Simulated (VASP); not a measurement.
# BaTiO3 (Pm-3m) in VASP: further runs

The runs below take BaTiO3 through single point, with PBE, r2SCAN.

All numbers are computed with VASP 6.6.1; they aren't measurements. Logs are shortened: lines on timing, memory, paths and dates and some standing lists are left out, and cuts for length are marked.

## 1. The cell of the first run

The structure is cubic, space group Pm-3m (No. 221). The conventional cell has a = 4.019 Å, b = 4.019 Å, c = 4.019 Å, α = 90.00°, β = 90.00°, γ = 90.00°. Within 3.7 Å of Ba (site symmetry m-3m) lie 12 O at 2.84 Å and 8 Ti at 3.48 Å. Ti (site symmetry m-3m) has 6 O at 2.01 Å within 2.7 Å. O (site symmetry 4/mmm) has 2 Ti at 2.01 Å within 2.7 Å.

## 2. Single point, PBE

File INCAR:

```
SYSTEM = BaTiO3
  PREC = Accurate
  ENCUT = 600
  EDIFF = 1E-6
  ISMEAR = 0
  SIGMA = 0.02
  LREAL = .False.
  LASPH = .True.
  NELM = 120
  ALGO = Normal
  ISIF = 2
  LWAVE = .False.
  LCHARG = .True.
  GGA = PE
  LELF = .True.
  LVHAR = .True.
  NBANDS = 28
  GGA_COMPAT = .False.
```

File KPOINTS:

```
Automatic mesh
0
Gamma
  8 8 8
  0 0 0
```

File POSCAR:

```
BaTiO3
1.0
    4.0192481781      0.0000000000      0.0000000000
    0.0000000000      4.0192481781      0.0000000000
    0.0000000000      0.0000000000      4.0192481781
Ba Ti O
1 1 3
Direct
    0.5000000000      0.5000000000      0.5000000000
    0.0000000000      0.0000000000      0.0000000000
    0.5000000000      0.0000000000      0.0000000000
    0.0000000000      0.5000000000      0.0000000000
    0.0000000000      0.0000000000      0.5000000000
```

Potentials or basis: VASP PAW PBE potentials, release 64 (Ba_sv, Ti_sv, O).

On the command line:

```console
cat potpaw_PBE.64/Ba_sv/POTCAR potpaw_PBE.64/Ti_sv/POTCAR potpaw_PBE.64/O/POTCAR > POTCAR
mpirun -np 1 vasp_std > vasp.out
```

OUTCAR:

```text
SYSTEM = BaTiO3
   PREC = Accurate
   ENCUT = 600
   EDIFF = 1E-6
   ISMEAR = 0
   LREAL = .False.
   LASPH = .True.
   NELM = 120
   ISIF = 2
   GGA = PE

 ion  position               nearest neighbor table
   1  0.500  0.500  0.500-   3 2.84   4 2.84   5 2.84   3 2.84   4 2.84   3 2.84   5 2.84   3 2.84
                             4 2.84   5 2.84   4 2.84   5 2.84   2 3.48   2 3.48   2 3.48   2 3.48
   2  0.000  0.000  0.000-   3 2.01   4 2.01   5 2.01   5 2.01   4 2.01   3 2.01   1 3.48   1 3.48
                             1 3.48   1 3.48   1 3.48   1 3.48   1 3.48   1 3.48
   3  0.500  0.000  0.000-   2 2.01   2 2.01   1 2.84   1 2.84   1 2.84   1 2.84
   4  0.000  0.500  0.000-   2 2.01   2 2.01   1 2.84   1 2.84   1 2.84   1 2.84
   5  0.000  0.000  0.500-   2 2.01   2 2.01   1 2.84   1 2.84   1 2.84   1 2.84

  LATTYP: Found a simple cubic cell.
 ALAT       =     4.0192481781

  Lattice vectors:

 A1 = (   4.0192481781,   0.0000000000,   0.0000000000)
 A2 = (   0.0000000000,   4.0192481781,   0.0000000000)
 A3 = (   0.0000000000,   0.0000000000,   4.0192481781)

Analysis of symmetry for initial positions (statically):
=====================================================================
 Subroutine PRICEL returns:
 Original cell was already a primitive cell.

 Routine SETGRP: Setting up the symmetry group for a
 simple cubic supercell.

 Subroutine GETGRP returns: Found 48 space group operations
 (whereof 48 operations were pure point group operations)
 out of a pool of 48 trial point group operations.

The static configuration has the point symmetry O_h .

Analysis of symmetry for dynamics (positions and initial velocities):
=====================================================================
 Subroutine PRICEL returns:
 Original cell was already a primitive cell.

 Routine SETGRP: Setting up the symmetry group for a
 simple cubic supercell.

 Subroutine GETGRP returns: Found 48 space group operations
 (whereof 48 operations were pure point group operations)
 out of a pool of 48 trial point group operations.

The dynamic configuration has the point symmetry O_h .

 Subroutine INISYM returns: Found 48 space group operations
 (whereof 48 operations are pure point group operations),
 and found     1 'primitive' translations

----------------------------------------------------------------------------------------

                                     Primitive cell

  volume of cell :      64.9284

  direct lattice vectors                    reciprocal lattice vectors
     4.019248178  0.000000000  0.000000000     0.248802750  0.000000000  0.000000000
     0.000000000  4.019248178  0.000000000     0.000000000  0.248802750  0.000000000
     0.000000000  0.000000000  4.019248178     0.000000000  0.000000000  0.248802750

  length of vectors
     4.019248178  4.019248178  4.019248178     0.248802750  0.248802750  0.248802750

  position of ions in fractional coordinates (direct lattice)
     0.500000000  0.500000000  0.500000000
     0.000000000  0.000000000  0.000000000
     0.500000000  0.000000000  0.000000000
     0.000000000  0.500000000  0.000000000
     0.000000000  0.000000000  0.500000000

  ion indices of the primitive-cell ions
   primitive index   ion index
                 1           1
                 2           2
                 3           3
                 4           4
                 5           5

----------------------------------------------------------------------------------------

 KPOINTS: Automatic mesh

Automatic generation of k-mesh.
 Grid dimensions read from file:
 generate k-points for:    8    8    8

 Generating k-lattice:

  Cartesian coordinates                     Fractional coordinates (reciprocal lattice)
     0.031100344  0.000000000  0.000000000     0.125000000  0.000000000  0.000000000
     0.000000000  0.031100344  0.000000000     0.000000000  0.125000000  0.000000000
     0.000000000  0.000000000  0.031100344     0.000000000  0.000000000  0.125000000

  Length of vectors
     0.031100344  0.031100344  0.031100344

  Shift w.r.t. Gamma in fractional coordinates (k-lattice)
     0.000000000  0.000000000  0.000000000

 Subroutine IBZKPT returns following result:
 ===========================================

 Found     35 irreducible k-points:

 Following reciprocal coordinates:
            Coordinates               Weight
  0.000000  0.000000  0.000000      1.000000
  0.125000  0.000000  0.000000      6.000000
  0.250000  0.000000  0.000000      6.000000
  0.375000  0.000000  0.000000      6.000000
  0.500000  0.000000  0.000000      3.000000
  0.125000  0.125000  0.000000     12.000000
[... 16 lines left out ...]
  0.375000  0.375000  0.125000     24.000000
  0.500000  0.375000  0.125000     24.000000
 [... further k-points ...]
   k-points           NKPTS =     35   k-points in BZ     NKDIM =     35   number of bands    NBANDS=     28
   number of dos      NEDOS =    301   number of ions     NIONS =      5
   total plane-waves  NPLWV =  32768
   dimension x,y,z NGX =    32 NGY =   32 NGZ =   32
   dimension x,y,z NGXF=    64 NGYF=   64 NGZF=   64
   ions per type =               1   1   3
   NGX,Y,Z   is equivalent  to a cutoff of  13.24, 13.24, 13.24 a.u.
   NGXF,Y,Z  is equivalent  to a cutoff of  26.47, 26.47, 26.47 a.u.
 SYSTEM =  BaTiO3
   PREC   = accura    normal or accurate (medium, high low for compatibility)
   ISTART =      0    job   : 0-new  1-cont  2-samecut
   ICHARG =      2    charge: 1-file 2-atom 10-const
   ISPIN  =      1    spin polarized calculation?
   LNONCOLLINEAR =      F non collinear calculations
   LSORBIT =      F    spin-orbit coupling
   LASPH  =      T    aspherical Exc in radial PAW
   ENCUT  =  600.0 eV  44.10 Ry    6.64 a.u.   8.03  8.03  8.03*2*pi/ulx,y,z
   NELM   =    120;   NELMIN=  2; NELMDL= -5     # of ELM steps
   EDIFF  = 0.1E-05   stopping-criterion for ELM
   LREAL  =      F    real-space projection
   EDIFFG = 0.1E-04   stopping-criterion for IOM
   NSW    =      0    number of steps for IOM
   IBRION =     -1    ionic relax: 0-MD 1-quasi-New 2-CG
   NFREE  =      0    steps in history (QN), initial steepest desc. (CG)
   ISIF   =      2    stress and relaxation
   ISYM   =      2    0-nonsym 1-usesym 2-fastsym
   POTIM  = 0.5000    time-step for ionic-motion
   TEBEG  =    0.0;   TEEND  =   0.0 temperature during run
   PSTRESS=    0.0 pullay stress
   NELECT =      40.0000    total number of electrons
   NUPDOWN=      -1.0000    fix difference up-down
   EMIN   =  10.00;   EMAX   =-10.00  energy-range for DOS
   EFERMI =   0.00;   METHOD = LEGACY
   ISMEAR =     0;   SIGMA  =   0.02  broadening in eV -4-tet -1-fermi 0-gaus
   EFERMI_NEDOS =   21; number of points for ismear=-14 and -15
   IALGO  =     38    algorithm
   IMIX   =      4    mixing-type and parameters
     AMIX     =   0.40;   BMIX     =  1.00
     AMIX_MAG =   1.60;   BMIX_MAG =  1.00
  volume/ion in A,a.u.               =      12.99        87.63
  Fermi-wavevector in a.u.,A,eV,Ry     =   1.392996  2.632382 26.401276  1.940439
  Thomas-Fermi vector in A             =   2.516685
   LORBIT       =      0    0 simple, 1 ext, 2 COOP (PROOUT), +10 PAW based schemes
   GGA     = PE    functional components
   LHFCALC =     F    Hartree Fock is set to
   AEXX    =    0.0000 exact exchange contribution
   IVDW    =     0    specifies the selected vdW correction
   LEPSILON=     F    determine dielectric tensor
   LRPA    =     F    only Hartree local field effects (RPA)
 non-spin polarized calculation
 Gauss-broadening in eV      SIGMA  =   0.02
  energy-cutoff  :      600.00
  volume of cell :       64.93
 maximum number of plane-waves:      2216
   NGX = 17   NGY = 17   NGZ = 17

 number of electron      40.0000005 magnetization

 Free energy of the ion-electron system (eV)
  ---------------------------------------------------
  ext. energy  EPLUGINS =         0.00000000
  ---------------------------------------------------
  free energy    TOTEN  =       -39.98840084 eV

  energy without entropy =      -39.98840084  energy(sigma->0) =      -39.98840084

 E-fermi :   3.9818     XC(G=0): -11.1939

 val. band max:        3.7359401521   @ k =   0.5000   0.5000   0.5000
 cond. band min:       5.4576083915   @ k =   0.0000   0.0000   0.0000
 fundamental gap:      1.7216682395
 Fermi energy:         3.9818348881

 k-point     1 :       0.0000    0.0000    0.0000
  band No.  band energies     occupation
      1     -52.9526      2.00000
      2     -29.1573      2.00000
      3     -29.1573      2.00000
      4     -29.1573      2.00000
      5     -21.1055      2.00000
      6     -13.1284      2.00000
[... 20 lines left out ...]
     27       8.7738      0.00000
     28      10.9849      0.00000

 k-point     2 :       0.1250    0.0000    0.0000
  band No.  band energies     occupation
      1     -52.9525      2.00000
      2     -29.1645      2.00000
      3     -29.1570      2.00000
      4     -29.1570      2.00000
      5     -21.0895      2.00000
      6     -13.1339      2.00000
[... 20 lines left out ...]
     27       9.0772      0.00000
     28      11.3574      0.00000

 k-point     3 :       0.2500    0.0000    0.0000
  band No.  band energies     occupation
      1     -52.9522      2.00000
      2     -29.1819      2.00000
      3     -29.1564      2.00000
      4     -29.1564      2.00000
      5     -21.0504      2.00000
      6     -13.1907      2.00000
[... 20 lines left out ...]
     27       9.8750      0.00000
     28      12.0477      0.00000

 k-point     4 :       0.3750    0.0000    0.0000
  band No.  band energies     occupation
      1     -52.9518      2.00000
      2     -29.1991      2.00000
      3     -29.1557      2.00000
      4     -29.1557      2.00000
      5     -21.0106      2.00000
      6     -13.2873      2.00000
[... 578 lines left out ...]
     27      12.0194      0.00000
     28      12.1721      0.00000

 k-point    23 :       0.3750    0.3750    0.1250
  band No.  band energies     occupation
      1     -52.9509      2.00000
      2     -29.1965      2.00000
      3     -29.1961      2.00000
      4     -29.1612      2.00000
      5     -20.9342      2.00000
      6     -12.8529      2.00000
[... 20 lines left out ...]
     27      11.9235      0.00000
     28      12.5429      0.00000

 k-point    24 :       0.5000    0.3750    0.1250
  band No.  band energies     occupation
      1     -52.9508      2.00000
      2     -29.2033      2.00000
      3     -29.1959      2.00000
      4     -29.1609      2.00000
      5     -20.9228      2.00000
      6     -12.7976      2.00000
[... 20 lines left out ...]
     27      11.8675      0.00000
     28      12.6616      0.00000

 [... further k-points ...]

------------------------ aborting loop because EDIFF is reached ----------------------------------------

  FORCE on cell =-STRESS in cart. coord.  units (eV):
  Direction    XX          YY          ZZ          XY          YZ          ZX
  --------------------------------------------------------------------------------------
  -------------------------------------------------------------------------------------
  Total        0.6230240      0.6230240      0.6230240      0.0000000      0.0000000      0.0000000
  in kB       15.3737870     15.3737870     15.3737870      0.0000000      0.0000000      0.0000000
  external PRESSURE =      15.3737870 kB  Pullay stress =       0.0000000 kB

 VOLUME and BASIS-vectors are now :
 -----------------------------------------------------------------------------
  energy-cutoff  :      600.00
  volume of cell :       64.93
      direct lattice vectors                 reciprocal lattice vectors
     4.019248178  0.000000000  0.000000000     0.248802750  0.000000000  0.000000000
     0.000000000  4.019248178  0.000000000     0.000000000  0.248802750  0.000000000
     0.000000000  0.000000000  4.019248178     0.000000000  0.000000000  0.248802750

 POSITION                                       TOTAL-FORCE (eV/Angst)
 -----------------------------------------------------------------------------------
      2.00962      2.00962      2.00962         0.000000      0.000000      0.000000
      0.00000      0.00000      0.00000         0.000000      0.000000      0.000000
      2.00962      0.00000      0.00000         0.000000      0.000000      0.000000
      0.00000      2.00962      0.00000         0.000000      0.000000      0.000000
      0.00000      0.00000      2.00962         0.000000      0.000000      0.000000
 -----------------------------------------------------------------------------------
    total drift:                                0.000000      0.000000     -0.000000

  FREE ENERGIE OF THE ION-ELECTRON SYSTEM (eV)
  ---------------------------------------------------
  free  energy   TOTEN  =       -39.9884008355 eV

  energy  without entropy=      -39.9884008355  energy(sigma->0) =      -39.98840084
```

Wall time 93 s (1 thread of Oxide Virtual Turin-like, shared host); peak memory 0.2 GiB.

What came out:

| Property | Result |
| --- | --- |
| Free energy | -39.9884 eV |
| Pressure | 1.5 GPa |
| Band gap on the k mesh | 1.72 eV (least direct gap 1.88 eV) |

Caveat: spin-orbit coupling is left out, which moves the levels of the heavy elements. A k mesh can miss the band edges.

## 3. Single point, r2SCAN

POSCAR is that of step 2.

File INCAR.step1:

```
SYSTEM = BaTiO3
PREC = Accurate
ENCUT = 660
ISMEAR = 0
SIGMA = 0.02
LREAL = .False.
LASPH = .True.
NELM = 120
NBANDS = 28
GGA = PE
ALGO = Normal
EDIFF = 1E-5
LWAVE = .True.
LCHARG = .False.
GGA_COMPAT = .False.
```

File INCAR.step2:

```
SYSTEM = BaTiO3
PREC = Accurate
ENCUT = 660
EDIFF = 1E-6
ISMEAR = 0
SIGMA = 0.02
LREAL = .False.
LASPH = .True.
NELM = 120
ALGO = Normal
ISIF = 2
LWAVE = .False.
LCHARG = .False.
METAGGA = R2SCAN
LMIXTAU = .True.
NBANDS = 28
ISTART = 1
GGA_COMPAT = .False.
```

File KPOINTS:

```
regular mesh
0
Gamma
  8 8 8
  0 0 0
```

Potentials or basis: VASP PAW PBE potentials, release 64 (Ba_sv, Ti_sv, O).

On the command line:

```console
cat potpaw_PBE.64/Ba_sv/POTCAR potpaw_PBE.64/Ti_sv/POTCAR potpaw_PBE.64/O/POTCAR > POTCAR
cp INCAR.step1 INCAR
mpirun -np 1 vasp_std > vasp.out
cp INCAR.step2 INCAR
mpirun -np 1 vasp_std > vasp.out
```

Wall time 8.2 min (1 thread of Oxide Virtual Turin-like, shared host); peak memory 0.23 GiB.

It converged, with:

```yaml
Free_energy: -74.2484 eV
Pressure: -1.6 GPa
Band_gap_on_the_k_mesh: 2.11 eV (least direct gap 2.27 eV)
```

Levels at points of the mesh, in eV from the valence-band top:
| k point | band 18 | band 19 | band 20 | band 21 | band 22 | band 23 |
| --- | --- | --- | --- | --- | --- | --- |
| (0.00, 0.00, 0.00) | -0.17 | -0.17 | -0.17 | 2.11 | 2.11 | 2.11 |
| (0.50, 0.00, 0.00) | -1.81 | -0.75 | -0.75 | 2.25 | 3.78 | 3.78 |
| (0.50, 0.50, 0.00) | -0.89 | -0.89 | -0.09 | 3.79 | 3.79 | 4.23 |
| (0.50, 0.50, 0.50) | 0.00 | 0.00 | 0.00 | 4.46 | 4.46 | 4.46 |

Caveat: the PAW data sets were made with another functional, which shifts forces and pressure a little; spin-orbit coupling is left out, which moves the levels of the heavy elements. r2SCAN opens gaps a little over a GGA but as a rule still falls short of measured ones.

(Part 1 of 2 ends here.)
